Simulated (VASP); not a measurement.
A run of VASP 6.6.1 is set up as follows.

The input INCAR:

```
SYSTEM = SnO2
PREC = Accurate
ENCUT = 520
EDIFF = 1E-7
ISMEAR = 0
SIGMA = 0.02
LREAL = .FALSE.
LASPH = .TRUE.
NELM = 100
ALGO = Normal
ISIF = 2
LWAVE = .FALSE.
LCHARG = .TRUE.
GGA = CA
LVHAR = .TRUE.
NBANDS = 64
KPAR = 4
```

The input KPOINTS:

```
Automatic mesh
0
G
  6 6 6
  0 0 0
```

Contents of POSCAR:

```
SnO2
1.0
   -3.1904240030      3.3392222528      3.3392226050
    3.1904240030     -3.3392222528      3.3392226050
    3.1645966867      3.3662541298     -3.3121907251
Sn O
4 8
Direct
    0.9999851733      0.2499851263      0.7499999686
    0.0000148267      0.7500148737      0.2500000314
    0.5000000000      0.5000000000      0.5000000000
    0.5000000000      0.0000000000      0.0000000000
    0.1937190680      0.1936209396      0.4992559875
    0.6938288444      0.7496542571      0.9440980782
    0.1937191340      0.6936005303      0.9992356188
    0.3061948790      0.7503693829      0.5559019148
    0.6938051210      0.2496306171      0.4440980852
    0.3061711556      0.2503457429      0.0559019218
    0.8062808660      0.3063994697      0.0007643812
    0.8062809320      0.8063790604      0.5007440125
```

Potentials or basis: VASP PAW LDA potentials, release 64 (Sn_d, O).

Launch:

```console
$ cat potpaw_LDA.64/Sn_d/POTCAR potpaw_LDA.64/O/POTCAR > POTCAR
$ mpirun -np 4 vasp_std > vasp.out
```

(1) Estimate the pressure.

(2) Estimate the band gap on the k mesh.

(3) What does it give for the largest force?

## Answers

(1) 1.3 GPa.

(2) 1.21 eV.

(3) 0.025 eV/Å.

Caveat: spin-orbit coupling is left out, which moves the levels of the heavy elements.

Cost: the LDA single point behind this (12 atoms in its input) took 8.5 min (wall time) on 4 MPI ranks of virtual AMD Turin. The host was shared with other jobs.
